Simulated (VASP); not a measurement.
# TaGe3W2 in VASP: a series of runs

Runs on TaGe3W2. Level: PBE. Tasks: single point.

Program: VASP 6.6.1. These are calculated values, not measurements. Logs are shortened: lines on timing, memory, paths and dates and some standing lists are left out, and cuts for length are marked.

### 1 The cell of the first run

Symmetry: P6mm, No. 183, hexagonal system. Conventional cell: a = 5.304 Å, b = 5.304 Å, c = 4.210 Å, α = 90.00°, β = 90.00°, γ = 120.00°. Within 4.0 Å of Ta (site symmetry 6mm) lie 6 W at 3.06 Å and 12 Ge at 3.38 to 3.39 Å. Within 3.4 Å of Ge (site symmetry 2mm) lie 4 W at 2.60 Å and 4 Ge at 2.65 Å and 4 Ta at 3.38 to 3.39 Å. Within 3.4 Å of W (site symmetry 3m) lie 6 Ge at 2.60 Å and 3 W at 3.06 Å and 3 Ta at 3.06 Å.

The cell was generated, and may not be a known phase.

### 2 Single point, PBE

The input, INCAR:

```
PREC = Accurate
ENCUT = 500
EDIFF = 1E-6
ISMEAR = 0
SIGMA = 0.2
LREAL = F
LASPH = T
NELM = 120
ALGO = Normal
ISIF = 2
LWAVE = F
LCHARG = F
GGA = PE
NBANDS = 50
GGA_COMPAT = F
```

The input, KPOINTS:

```
regular mesh
0
Gamma
  4 4 4
```

The input, POSCAR:

```
TaGe3W2
1.0
    5.3037385575      0.0000000000      0.0000000000
   -2.6518692788      4.5931723258      0.0000000000
    0.0000000000      0.0000000000      4.2095719357
Ta Ge W
1 3 2
Direct
    0.0000000000      0.0000000000      0.4425363535
    0.0000000000      0.5000000000      0.9455047869
    0.5000000000      0.0000000000      0.9455047869
    0.5000000000      0.5000000000      0.9455047869
    0.6666666667      0.3333333333      0.4454720979
    0.3333333333      0.6666666667      0.4454720979
```

Potentials or basis: VASP PAW PBE potentials, release 64 (Ta_pv, Ge_d, W_sv).

The run is started by

```sh
$ cat potpaw_PBE.64/Ta_pv/POTCAR potpaw_PBE.64/Ge_d/POTCAR potpaw_PBE.64/W_sv/POTCAR > POTCAR
$ mpirun -np 1 vasp_std > vasp.out
```

OUTCAR:

```text
PREC = Accurate
   ENCUT = 500
   EDIFF = 1E-6
   ISMEAR = 0
   LREAL = F
   LASPH = T
   NELM = 120
   ISIF = 2
   GGA = PE

 ion  position               nearest neighbor table
   1  0.000  0.000  0.443-   5 3.06   6 3.06   5 3.06   6 3.06   5 3.06   6 3.06
   2  0.000  0.500  0.946-   5 2.60   6 2.60   5 2.60   6 2.60   3 2.65   3 2.65   4 2.65   4 2.65

   3  0.500  0.000  0.946-   5 2.60   6 2.60   5 2.60   6 2.60   2 2.65   2 2.65   4 2.65   4 2.65

   4  0.500  0.500  0.946-   5 2.60   6 2.60   5 2.60   6 2.60   2 2.65   2 2.65   3 2.65   3 2.65

   5  0.667  0.333  0.445-   2 2.60   3 2.60   4 2.60   2 2.60   3 2.60   4 2.60   6 3.06   6 3.06
                             6 3.06   1 3.06   1 3.06   1 3.06
   6  0.333  0.667  0.445-   2 2.60   3 2.60   4 2.60   2 2.60   3 2.60   4 2.60   5 3.06   5 3.06
                             5 3.06   1 3.06   1 3.06   1 3.06

  LATTYP: Found a hexagonal cell.
 ALAT       =     5.3037385575
 C/A-ratio  =     0.7936989899

  Lattice vectors:

 A1 = (   5.3037385575,   0.0000000000,   0.0000000000)
 A2 = (  -2.6518692788,   4.5931723258,   0.0000000000)
 A3 = (   0.0000000000,   0.0000000000,   4.2095719357)

Analysis of symmetry for initial positions (statically):
=====================================================================
 Subroutine PRICEL returns:
 Original cell was already a primitive cell.

 Routine SETGRP: Setting up the symmetry group for a
 hexagonal supercell.

 Subroutine GETGRP returns: Found 12 space group operations
 (whereof 12 operations were pure point group operations)
 out of a pool of 24 trial point group operations.

The static configuration has the point symmetry C_6v.

Analysis of symmetry for dynamics (positions and initial velocities):
=====================================================================
 Subroutine PRICEL returns:
 Original cell was already a primitive cell.

 Routine SETGRP: Setting up the symmetry group for a
 hexagonal supercell.

 Subroutine GETGRP returns: Found 12 space group operations
 (whereof 12 operations were pure point group operations)
 out of a pool of 24 trial point group operations.

The dynamic configuration has the point symmetry C_6v.

 Subroutine INISYM returns: Found 12 space group operations
 (whereof 12 operations are pure point group operations),
 and found     1 'primitive' translations

----------------------------------------------------------------------------------------

                                     Primitive cell

  volume of cell :     102.5493

  direct lattice vectors                    reciprocal lattice vectors
     5.303738558  0.000000000  0.000000000     0.188546247  0.108857226  0.000000000
    -2.651869279  4.593172326  0.000000000     0.000000000  0.217714453  0.000000000
     0.000000000  0.000000000  4.209571936     0.000000000  0.000000000  0.237553845

  length of vectors
     5.303738558  5.303738558  4.209571936     0.217714453  0.217714453  0.237553845

  position of ions in fractional coordinates (direct lattice)
     0.000000000  0.000000000  0.442536354
     0.000000000  0.500000000  0.945504787
     0.500000000  0.000000000  0.945504787
     0.500000000  0.500000000  0.945504787
     0.666666667  0.333333333  0.445472098
     0.333333333  0.666666667  0.445472098

  ion indices of the primitive-cell ions
   primitive index   ion index
                 1           1
                 2           2
                 3           3
                 4           4
                 5           5
                 6           6

----------------------------------------------------------------------------------------

 KPOINTS: regular mesh

Automatic generation of k-mesh.
 Grid dimensions read from file:
 generate k-points for:    4    4    4

 Generating k-lattice:

  Cartesian coordinates                     Fractional coordinates (reciprocal lattice)
     0.047136562  0.027214307  0.000000000     0.250000000  0.000000000  0.000000000
     0.000000000  0.054428613  0.000000000     0.000000000  0.250000000  0.000000000
     0.000000000  0.000000000  0.059388461     0.000000000  0.000000000  0.250000000

  Length of vectors
     0.054428613  0.054428613  0.059388461

  Shift w.r.t. Gamma in fractional coordinates (k-lattice)
     0.000000000  0.000000000  0.000000000

 Subroutine IBZKPT returns following result:
 ===========================================

 Found     12 irreducible k-points:

 Following reciprocal coordinates:
            Coordinates               Weight
  0.000000  0.000000  0.000000      1.000000
  0.250000  0.000000  0.000000      6.000000
  0.500000  0.000000  0.000000      3.000000
  0.250000  0.250000  0.000000      6.000000
  0.000000  0.000000  0.250000      2.000000
  0.250000  0.000000  0.250000     12.000000
  0.500000  0.000000  0.250000      6.000000
  0.250000  0.250000  0.250000     12.000000
  0.000000  0.000000  0.500000      1.000000
  0.250000  0.000000  0.500000      6.000000
  0.500000  0.000000  0.500000      3.000000
  0.250000  0.250000  0.500000      6.000000
   k-points           NKPTS =     12   k-points in BZ     NKDIM =     12   number of bands    NBANDS=     50
   number of dos      NEDOS =    301   number of ions     NIONS =      6
   total plane-waves  NPLWV =  51200
   dimension x,y,z NGX =    40 NGY =   40 NGZ =   32
   dimension x,y,z NGXF=    80 NGYF=   80 NGZF=   64
   ions per type =               1   3   2
   NGX,Y,Z   is equivalent  to a cutoff of  12.54, 12.54, 12.64 a.u.
   NGXF,Y,Z  is equivalent  to a cutoff of  25.08, 25.08, 25.28 a.u.
 SYSTEM =  unknown system
   PREC   = accura    normal or accurate (medium, high low for compatibility)
   ISTART =      0    job   : 0-new  1-cont  2-samecut
   ICHARG =      2    charge: 1-file 2-atom 10-const
   ISPIN  =      1    spin polarized calculation?
   LNONCOLLINEAR =      F non collinear calculations
   LSORBIT =      F    spin-orbit coupling
   LASPH  =      T    aspherical Exc in radial PAW
   ENCUT  =  500.0 eV  36.75 Ry    6.06 a.u.   9.67  9.67  7.68*2*pi/ulx,y,z
   NELM   =    120;   NELMIN=  2; NELMDL= -5     # of ELM steps
   EDIFF  = 0.1E-05   stopping-criterion for ELM
   LREAL  =      F    real-space projection
   EDIFFG = 0.1E-04   stopping-criterion for IOM
   NSW    =      0    number of steps for IOM
   IBRION =     -1    ionic relax: 0-MD 1-quasi-New 2-CG
   NFREE  =      0    steps in history (QN), initial steepest desc. (CG)
   ISIF   =      2    stress and relaxation
   ISYM   =      2    0-nonsym 1-usesym 2-fastsym
   POTIM  = 0.5000    time-step for ionic-motion
   TEBEG  =    0.0;   TEEND  =   0.0 temperature during run
   PSTRESS=    0.0 pullay stress
   NELECT =      81.0000    total number of electrons
   NUPDOWN=      -1.0000    fix difference up-down
   EMIN   =  10.00;   EMAX   =-10.00  energy-range for DOS
   EFERMI =   0.00;   METHOD = LEGACY
   ISMEAR =     0;   SIGMA  =   0.20  broadening in eV -4-tet -1-fermi 0-gaus
   EFERMI_NEDOS =   21; number of points for ismear=-14 and -15
   IALGO  =     38    algorithm
   IMIX   =      4    mixing-type and parameters
     AMIX     =   0.40;   BMIX     =  1.00
     AMIX_MAG =   1.60;   BMIX_MAG =  1.00
  volume/ion in A,a.u.               =      17.09       115.34
  Fermi-wavevector in a.u.,A,eV,Ry     =   1.513302  2.859726 31.158466  2.290083
  Thomas-Fermi vector in A             =   2.623111
   LORBIT       =      0    0 simple, 1 ext, 2 COOP (PROOUT), +10 PAW based schemes
   GGA     = PE    functional components
   LHFCALC =     F    Hartree Fock is set to
   AEXX    =    0.0000 exact exchange contribution
   IVDW    =     0    specifies the selected vdW correction
   LEPSILON=     F    determine dielectric tensor
   LRPA    =     F    only Hartree local field effects (RPA)
 non-spin polarized calculation
 Gauss-broadening in eV      SIGMA  =   0.20
  energy-cutoff  :      500.00
  volume of cell :      102.55
 maximum number of plane-waves:      2625
 NGX is ok and might be reduce to    40

 number of electron      81.0000040 magnetization

 Free energy of the ion-electron system (eV)
  ---------------------------------------------------
  ext. energy  EPLUGINS =         0.00000000
  ---------------------------------------------------
  free energy    TOTEN  =       -48.01270357 eV

  energy without entropy =      -47.92169341  energy(sigma->0) =      -47.96719849

 E-fermi :   8.8773     XC(G=0): -12.3889

 val. band max:        8.8621650128   @ k =   0.2500   0.0000   0.2500
 cond. band min:       8.9165604055   @ k =   0.2500   0.0000   0.5000
 fundamental gap:      0.0543953927
 Fermi energy:         8.8772670187

 k-point     1 :       0.0000    0.0000    0.0000
  band No.  band energies     occupation
      1     -65.2668      2.00000
      2     -65.2457      2.00000
      3     -29.6687      2.00000
      4     -29.6221      2.00000
      5     -29.5934      2.00000
      6     -29.5934      2.00000
[... 42 lines left out ...]
     49      12.5819      0.00000
     50      13.5268      0.00000

 k-point     2 :       0.2500    0.0000    0.0000
  band No.  band energies     occupation
      1     -65.2641      2.00000
      2     -65.2484      2.00000
      3     -29.6627      2.00000
      4     -29.6280      2.00000
      5     -29.6063      2.00000
      6     -29.5736      2.00000
[... 42 lines left out ...]
     49      12.9542      0.00000
     50      13.4269      0.00000

 k-point     3 :       0.5000    0.0000    0.0000
  band No.  band energies     occupation
      1     -65.2598      2.00000
      2     -65.2527      2.00000
      3     -29.6529      2.00000
      4     -29.6376      2.00000
      5     -29.6179      2.00000
      6     -29.5377      2.00000
[... 466 lines left out ...]
     49      12.3891      0.00000
     50      12.5366      0.00000

 k-point    12 :       0.2500    0.2500    0.5000
  band No.  band energies     occupation
      1     -65.2596      2.00000
      2     -65.2526      2.00000
      3     -29.6704      2.00000
      4     -29.6481      2.00000
      5     -29.6112      2.00000
      6     -29.5305      2.00000
[... 42 lines left out ...]
     49      11.8398      0.00000
     50      12.2392      0.00000

------------------------ aborting loop because EDIFF is reached ----------------------------------------

  FORCE on cell =-STRESS in cart. coord.  units (eV):
  Direction    XX          YY          ZZ          XY          YZ          ZX
  --------------------------------------------------------------------------------------
  -------------------------------------------------------------------------------------
  Total        0.0353695      0.0353695      0.2583755     -0.0000000     -0.0000000      0.0000000
  in kB        0.5525952      0.5525952      4.0367244     -0.0000000     -0.0000000      0.0000000
  external PRESSURE =       1.7139716 kB  Pullay stress =       0.0000000 kB

 VOLUME and BASIS-vectors are now :
 -----------------------------------------------------------------------------
  energy-cutoff  :      500.00
  volume of cell :      102.55
      direct lattice vectors                 reciprocal lattice vectors
     5.303738558  0.000000000  0.000000000     0.188546247  0.108857226  0.000000000
    -2.651869279  4.593172326  0.000000000     0.000000000  0.217714453  0.000000000
     0.000000000  0.000000000  4.209571936     0.000000000  0.000000000  0.237553845

 POSITION                                       TOTAL-FORCE (eV/Angst)
 -----------------------------------------------------------------------------------
      0.00000      0.00000      1.86289        -0.000000     -0.000000      0.031238
     -1.32593      2.29659      3.98017        -0.000000      0.000000     -0.003003
      2.65187      0.00000      3.98017        -0.000000      0.000000     -0.003003
      1.32593      2.29659      3.98017        -0.000000     -0.000000     -0.003003
      2.65187      1.53106      1.87525        -0.000000     -0.000000     -0.011115
     -0.00000      3.06211      1.87525         0.000000     -0.000000     -0.011115
 -----------------------------------------------------------------------------------
    total drift:                                0.000000      0.000000      0.000230

  FREE ENERGIE OF THE ION-ELECTRON SYSTEM (eV)
  ---------------------------------------------------
  free  energy   TOTEN  =       -48.0127035720 eV

  energy  without entropy=      -47.9216934148  energy(sigma->0) =      -47.96719849
```

Wall time 58 s (1 thread of Intel Xeon 8481C, shared host); peak memory 0.24 GiB.

Results:

```yaml
Free_energy: -48.0127 eV
Pressure: 0.2 GPa
Largest_force: 0.031 eV/Å
Band_gap_on_the_k_mesh: zero (an odd number of electrons rules out a gap without spin polarisation)
```

Forces in eV/Å, atoms in the order of the input:
```
Ta   0.000  0.000  0.031
Ge   0.000  0.000 -0.003
Ge   0.000  0.000 -0.003
Ge   0.000  0.000 -0.003
W    0.000  0.000 -0.011
W    0.000  0.000 -0.011
```

Stress tensor (GPa, compression positive):
```
0.06 0.00 0.00
0.00 0.06 0.00
0.00 0.00 0.40
```

Caveat: the k points lie up to 0.37 Å⁻¹ apart, too coarse for converged energies and pressures of a metal; spin-orbit coupling is left out, which moves the levels of the heavy elements; an odd number of electrons without spin polarisation forces a metal; a magnetic or distorted state may lie lower.

### 3 Single point, PBE

The input, INCAR:

```
PREC = Accurate
ENCUT = 500
EDIFF = 1E-6
ISMEAR = 0
SIGMA = 0.2
LREAL = False
LASPH = True
NELM = 120
ALGO = Normal
ISIF = 2
LWAVE = False
LCHARG = False
GGA = PE
NBANDS = 50
GGA_COMPAT = False
```

The input, KPOINTS:

```
regular mesh
0
Gamma
  3 3 5
```

The input, POSCAR:

```
TaGe3W2
1.0
    5.2640410874     -0.0000000025      0.0000000000
   -2.6320205415      4.5587933095      0.0000000000
    0.0000000000      0.0000000000      4.2689572325
Ta Ge W
1 3 2
Direct
    0.0000000000      0.0000000000      0.0000000000
    0.5000000000      0.0000000000      0.5000000000
    0.5000000000      0.5000000000      0.5000000000
    0.0000000000      0.5000000000      0.5000000000
    0.3333333333      0.6666666667      0.0000000000
    0.6666666667      0.3333333333      0.0000000000
```

Potentials or basis: VASP PAW PBE potentials, release 64 (Ta_pv, Ge_d, W_sv).

The run is started by

```sh
$ cat potpaw_PBE.64/Ta_pv/POTCAR potpaw_PBE.64/Ge_d/POTCAR potpaw_PBE.64/W_sv/POTCAR > POTCAR
$ mpirun -np 1 vasp_std > vasp.out
```

Run time: 79 s. Hardware: 1 thread of Intel Xeon 8481C, shared host; peak memory 0.23 GiB.

It converged, with:

- Free energy: -48.0371 eV
- Pressure: 0.2 GPa
- Band gap on the k mesh: zero (an odd number of electrons rules out a gap without spin polarisation)

Stress tensor (GPa, compression positive):
```
0.13 0.00 0.00
0.00 0.13 0.00
0.00 0.00 0.42
```

Levels at points of the mesh, in eV from the Fermi level:
```
           k point  band 39  band 40  band 41  band 42  band 43  band 44
(0.00, 0.00, 0.00)    -1.63    -0.70    -0.70     0.29     0.29     0.30
```

Caveat: the k points lie up to 0.46 Å⁻¹ apart, too coarse for converged energies and pressures of a metal; spin-orbit coupling is left out, which moves the levels of the heavy elements; an odd number of electrons without spin polarisation forces a metal; a magnetic or distorted state may lie lower.

The gap in the log of VASP goes by the Fermi energy; the results here count the filled bands.